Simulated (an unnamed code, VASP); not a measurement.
**Two plane-wave programs on CsSnBr3**

The input INCAR:

```
SYSTEM = CsSnBr3
  PREC = Accurate
  ENCUT = 500
  EDIFF = 1E-6
  ISMEAR = 0
  SIGMA = 0.02
  LREAL = .FALSE.
  LASPH = .TRUE.
  NELM = 120
  ALGO = Normal
  ISIF = 2
  LWAVE = .FALSE.
  LCHARG = .TRUE.
  GGA = PE
  LELF = .TRUE.
  LVHAR = .TRUE.
  NBANDS = 30
  GGA_COMPAT = .FALSE.
```

Contents of KPOINTS:

```
regular mesh
0
G
  6 6 6
  0 0 0
```

The input POSCAR:

```
CsSnBr3
1.0
    5.8952858325      0.0000000000      0.0000000000
    0.0000000000      5.8952858325      0.0000000000
    0.0000000000      0.0000000000      5.8952858325
Cs Sn Br
1 1 3
Direct
    0.0000000000      0.0000000000      0.0000000000
    0.5000000000      0.5000000000      0.5000000000
    0.5000000000      0.0000000000      0.5000000000
    0.5000000000      0.5000000000      0.0000000000
    0.0000000000      0.5000000000      0.5000000000
```

Input for the unnamed code:

```yaml
crystal:
  lattice:
    - [5.8952858325, 0.0, 0.0]
    - [0.0, 5.8952858325, 0.0]
    - [0.0, 0.0, 5.8952858325]
  atoms:
    - { symbol: Cs, position: [0.0, 0.0, 0.0] }
    - { symbol: Sn, position: [0.5, 0.5, 0.5] }
    - { symbol: Br, position: [0.5, 0.0, 0.5] }
    - { symbol: Br, position: [0.5, 0.5, 0.0] }
    - { symbol: Br, position: [0.0, 0.5, 0.5] }
basis:
  ecutwfc: 420
kpoints:
  mp_grid: { grid: [6, 6, 6] }
  band_path:
    path:
      - [[0.0, 0.0, 0.0], [0.0, 0.5, 0.0], [0.5, 0.5, 0.0], [0.0, 0.0, 0.0], [0.5, 0.5, 0.5], [0.0, 0.5, 0.0]]
      - [[0.5, 0.5, 0.5], [0.5, 0.5, 0.0]]
    npoints: 14
hamiltonian:
  xc: pbe
scf:
  occupations: { method: gaussian, width: 0.02 }
  n_extra_bands: 12
output:
  forces: true
  stress: true
  eigenvalues: true
  populations: true
  dos: { projected: true, de: 0.02, nscf_kmesh: { grid: [9, 9, 9] } }
  bader: true
```

Alike in both runs: task single point; functional PBE; k mesh 6 × 6 × 6; occupations gaussian, width 0.02 eV; no spin polarisation.

```csv
,VASP,unnamed code
version,VASP 6.6.1,unnamed code
potentials or method,"VASP PAW PBE potentials, release 64 (Cs_sv, Sn_d, Br)","scalar-relativistic, plane waves, PAW"
plane-wave cutoff (eV),500,420
valence electrons in the cell,44,44
```

|  | VASP | unnamed code | unnamed code less VASP |
| --- | --- | --- | --- |
| gap on the k mesh at the Fermi level (eV) | 0.65 | 0.65 | 0.000 |
| least direct gap on the mesh (eV) | 0.65 | 0.65 | 0.000 |
| pressure (GPa) | 0.0 | 0.0 | +0.01 |

Spin-orbit coupling is off throughout.

How long it took:

|  | unnamed code | VASP |
| --- | --- | --- |
| wall time | 24 s | not given |
| run on | 1 thread | 1 core |
| processor | AMD EPYC 9R45 (Zen 5) | Intel Xeon Platinum 8488C (Sapphire Rapids) |
| launch command | `dft run input.yaml --threads 1 --pin off --max-ram 2560MiB --backend cpu --events-out ev --progress --plain --runs-dir out` | `mpirun -np 1 vasp_std > vasp.out` |

Each run was timed once on a shared host, so it is rough. A run may also have computed things that aren't shown. The unnamed code was a development build.
